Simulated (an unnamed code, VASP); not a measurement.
**One calculation of AlCo, two programs**

INCAR

```
  PREC = Accurate
  ENCUT = 520
  EDIFF = 1E-7
  ISMEAR = 0
  SIGMA = 0.1
  LREAL = F
  LASPH = T
  NELM = 150
  ALGO = Fast
  ISIF = 2
  LWAVE = F
  LCHARG = F
  ISPIN = 2
  MAGMOM = 0 0.33
  LORBIT = 11
  LMAXMIX = 4
  GGA = PE
  NBANDS = 17
```

Contents of KPOINTS:

```
regular mesh
0
Gamma
  14 14 14
```

File POSCAR:

```
AlCo
1.0
    2.8715044766      0.0000000000      0.0000000000
    0.0000000000      2.8715044766      0.0000000000
    0.0000000000      0.0000000000      2.8715044766
Al Co
1 1
Direct
    0.0000000000      0.0000000000      0.0000000000
    0.5000000000      0.5000000000      0.5000000000
```

Input for the unnamed code:

```yaml
crystal:
  lattice:
    - [2.8715044766, 0.0, 0.0]
    - [0.0, 2.8715044766, 0.0]
    - [0.0, 0.0, 2.8715044766]
  atoms:
    - { symbol: Al, position: [0.0, 0.0, 0.0] }
    - { symbol: Co, position: [0.5, 0.5, 0.5], spin: 0.33 }
basis:
  ecutwfc: 420
kpoints:
  mp_grid: { grid: [14, 14, 14] }
hamiltonian:
  xc: pbe
scf:
  occupations: { method: gaussian, width: 0.1 }
output:
  forces: true
  stress: true
  eigenvalues: true
  populations: true
magnetization:
  spin_polarized: true
```

Alike in both runs: task single point; functional PBE; k mesh 14 × 14 × 14; occupations gaussian, width 0.1 eV; collinear spin.

```csv
,VASP,unnamed code
version,VASP 6.6.1,unnamed code
potentials or method,"VASP PAW PBE potentials, release 64 (Al, Co), cutoff 520 eV","scalar-relativistic, plane waves, PAW"
valence electrons in the cell,12,20
```

|  | VASP | unnamed code | unnamed code less VASP |
| --- | --- | --- | --- |
| gap on the k mesh at the Fermi level (eV) | none | none | - |
| pressure (GPa) | -3.6 | -3.5 | +0.08 |
| net moment per atom (μB) | 0.00 | 0.00 | 0.000 |

A gap of «none» marks a metal or a gap that the smearing closes. The functional is the same, so the differences come from potentials, cutoffs and numerics. VASP's potentials hold 12 valence electrons a cell and the unnamed code's 20, so a difference there can come from the potentials and not from the codes. The unnamed code's warnings: seeded moment not kept.
